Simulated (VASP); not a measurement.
Wanted: the native input for a VASP 6.6.1 run.

- Task: single point
- Functional: PBEsol
- Potentials or basis: VASP PAW PBE potentials, release 64 (Al, Cu)
- Cutoff: 520 eV
- k mesh: 10 × 10 × 6
- Occupations: gaussian, width 0.1 eV
- Spin: no spin polarisation
- Dipole correction: no
- Further INCAR settings: ALGO = Fast; EDIFF = 1e-07; NBANDS = 26

The structure of Al2Cu lies in POSCAR:

```
Al2Cu
1.0
    3.0349695467      3.0349695467      0.0000000000
   -2.8202311354      2.8202311354      0.0000000000
    0.0000000000      0.0000000000      5.6404622707
Al Cu
4 2
Direct
    0.5000000000      0.0000000000      0.2528702087
    0.0000000000      0.5000000000      0.2471297913
    0.0000000000      0.5000000000      0.7528702087
    0.5000000000      0.0000000000      0.7471297913
    0.0000000000      0.0000000000      0.5000000000
    0.5000000000      0.5000000000      0.0000000000
```

This cell differs from its parent crystal: uniaxial strain along a: +6.0 %.

These files were run (other wordings do the same):

INCAR

```
  ALGO = Fast
  EDIFF = 1E-7
  ENCUT = 520
  GGA = PS
  ISIF = 2
  ISMEAR = 0
  LASPH = T
  LCHARG = T
  LELF = T
  LREAL = F
  LVHAR = T
  LWAVE = F
  NBANDS = 26
  NELM = 60
  PREC = Accurate
  SIGMA = 0.1
```

KPOINTS

```
k-points
0
Gamma
  10 10 6
```

Potentials or basis: VASP PAW PBE potentials, release 64 (Al, Cu).

Launch:

```sh
$ cat potpaw_PBE.64/Al/POTCAR potpaw_PBE.64/Cu/POTCAR > POTCAR
$ mpirun -np 1 vasp_std > vasp.out
```

It gave:

The pressure is -2.1 GPa and the largest force is 0.156 eV/Å. The band gap on the k mesh is zero (bands 17 and 18 overlap by 4.09 eV).

Caveat: the cell differs from its parent crystal (uniaxial strain along a: +6.0 %); the PAW data sets were made with another functional, which shifts forces and pressure a little.

Wall time 5.1 min on 1 thread of Intel(R) Xeon(R) Platinum 8259CL CPU @ 2.50GHz (Skylake/Cascade Lake) (shared host), peak memory 0.42 GiB.
